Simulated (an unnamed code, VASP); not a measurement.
Two plane-wave programs on MgO

```
Mg O
1.0
     3.52132    0.00000    0.00000
     1.76066   -3.04955   -4.23938
     1.76066    3.04955   -4.23938
Mg O
4 4
Direct
  0.87208 0.46125 0.79458
  0.38351 0.94983 0.28316
  0.12779 0.54928 0.19513
  0.62779 0.02846 0.71595
  0.62075 0.70733 0.05116
  0.12075 0.21782 0.54067
  0.37137 0.29529 0.96196
  0.87014 0.79653 0.46320
```

Change from the starting cell: mode 12 frozen in at -0.036 Å and mode 21 at -0.064 Å (largest displacements).

Alike in both runs: task single point; functional PBE; k mesh 8 × 8 × 8; occupations gaussian, width 0.05 eV; no spin polarisation.

|  | VASP | unnamed code |
| --- | --- | --- |
| version | VASP 6.6.1 | unnamed code |
| potentials or method | VASP PAW PBE potentials, release 64 (Mg, O) | scalar-relativistic, plane waves, PAW |
| plane-wave cutoff (eV) | 520 | 520 |
| valence electrons in the cell | 32 | 64 |

|  | VASP | unnamed code | unnamed code less VASP |
| --- | --- | --- | --- |
| gap on the k mesh at the Fermi level (eV) | 3.06 | 3.09 | +0.026 |
| least direct gap on the mesh (eV) | 3.06 | 3.09 | +0.026 |
| pressure (GPa) | 0.0 | 0.5 | +0.56 |
| traceless stress, the component that is largest in VASP (GPa) | 0.72 | 0.82 | +0.098 |
| rms of the force components (eV/Å) | 0.536 | 0.530 | -0.0062 |

Atom by atom the forces differ by 0.006 eV/Å (rms over components). VASP's potentials hold 32 valence electrons a cell and the unnamed code's 64, so a difference there can come from the potentials and not from the codes.

Cost of the runs:

- unnamed code: 70 s of wall time on 2 threads of an Arm Neoverse N1, started by `dft run input.yaml --threads 2 --pin off --max-ram 4096MiB --backend cpu --events-out ev --progress --plain --runs-dir out`.

Each time is that of a single run on a shared host, so it is rough. A time includes anything else that the run computed. The unnamed code was a development build. These times show the scale of the cost.
